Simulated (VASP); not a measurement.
# TiCo: single point with PBEsol

The system is TiCo.

```
CELL_PARAMETERS angstrom
2.93250 0.00000 0.00000
0.00000 2.93250 0.00000
0.00000 0.00000 2.93250
ATOMIC_POSITIONS crystal
Co 0.00000 0.00000 0.00000
Ti 0.50000 0.50000 0.50000
```

```
Program             : VASP 6.6.1
Task                : single point
Functional          : PBEsol
Potentials or basis : VASP PAW PBE potentials, release 64 (Co, Ti_sv)
Cutoff              : 600 eV
k mesh              : 14 × 14 × 14
Occupations         : gaussian, width 0.1 eV
Spin                : no spin polarisation
```

```
Pressure               : -0.5 GPa
Band gap on the k mesh : zero (an odd number of electrons rules out a gap without spin polarisation)
```

Levels at points of the mesh, in eV from the Fermi level:
```
           k point  band 6  band 7  band 8  band 9  band 10  band 11  band 12  band 13  band 14  band 15
(0.00, 0.00, 0.00)   -4.05   -4.05   -1.55   -1.55    -1.55     0.82     0.82     2.92     2.92     2.92
(0.50, 0.00, 0.00)   -3.90   -2.54   -1.62   -1.62    -1.09    -0.89     0.15     0.67     0.67     2.36
(0.50, 0.50, 0.00)   -3.97   -2.57   -2.57   -0.64    -0.15     0.73     0.73     1.30     2.77     2.77
(0.50, 0.50, 0.50)   -2.55   -2.55   -2.25   -2.25    -2.25    -0.60    -0.60     3.36     3.36     7.52
```

Run time: 29 s on 1 thread of Intel Xeon 8481C, with other jobs on the host, peak memory 0.19 GiB.

Caveat: the PAW data sets were made with another functional, which shifts forces and pressure a little; the run has no spin polarisation. Spin polarisation is off, so any magnetic state and its effect on volume and gap are missing.
